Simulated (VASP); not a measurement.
Input of a VASP 6.6.1 run:

Contents of INCAR:

```
SYSTEM = Pt
PREC = Accurate
ENCUT = 600
EDIFF = 1E-8
ISMEAR = -1
SIGMA = 0.05
LREAL = .False.
LASPH = .True.
NELM = 100
ALGO = Fast
ISIF = 3
LWAVE = .False.
LCHARG = .False.
GGA = PE
NBANDS = 11
IBRION = 6
NFREE = 2
POTIM = 0.015
NSW = 1
```

File KPOINTS:

```
Automatic mesh
0
Gamma
  9 9 9
  0 0 0
```

POSCAR

```
Pt
1.0
    0.0000000000      1.9609000000      1.9609000000
    1.9609000000      0.0000000000      1.9609000000
    1.9609000000      1.9609000000      0.0000000000
Pt
1
Direct
    0.0000000000      0.0000000000      0.0000000000
```

Potentials or basis: VASP PAW PBE potentials, release 64 (Pt).

Command:

```sh
$ cat potpaw_PBE.64/Pt/POTCAR > POTCAR
$ mpirun -np 1 vasp_std > vasp.out
```

(1) What does it give for the elastic constants C11, C12, C44?

(2) Predict the Voigt bulk modulus.

Answers

(1) 392, 256, 82 GPa.

(2) 301 GPa.

Pressure term: the cell is under a pressure of 9.3 GPa, the mean of the first three numbers on the first "in kB" line of OUTCAR. With IBRION = 6, VASP's tables follow a convention in which the nine constants of the upper-left block (C11, C12, …, C33) lack the cell's pressure, while stability, moduli and sound speeds follow from the slopes of stress against strain, which include it. So 9.3 GPa was added to those nine, and the others, such as C44, are unchanged. That makes C11 392 GPa in place of 383, and the Voigt bulk modulus 301 GPa in place of 292.

Caveat: the cell is under stress, which shifts elastic constants.

Cost: the PBE elastic-constant run behind this took 2.4 min of wall time on one MPI rank of Intel Xeon Platinum 8488C (Sapphire Rapids). The host was shared with other jobs.
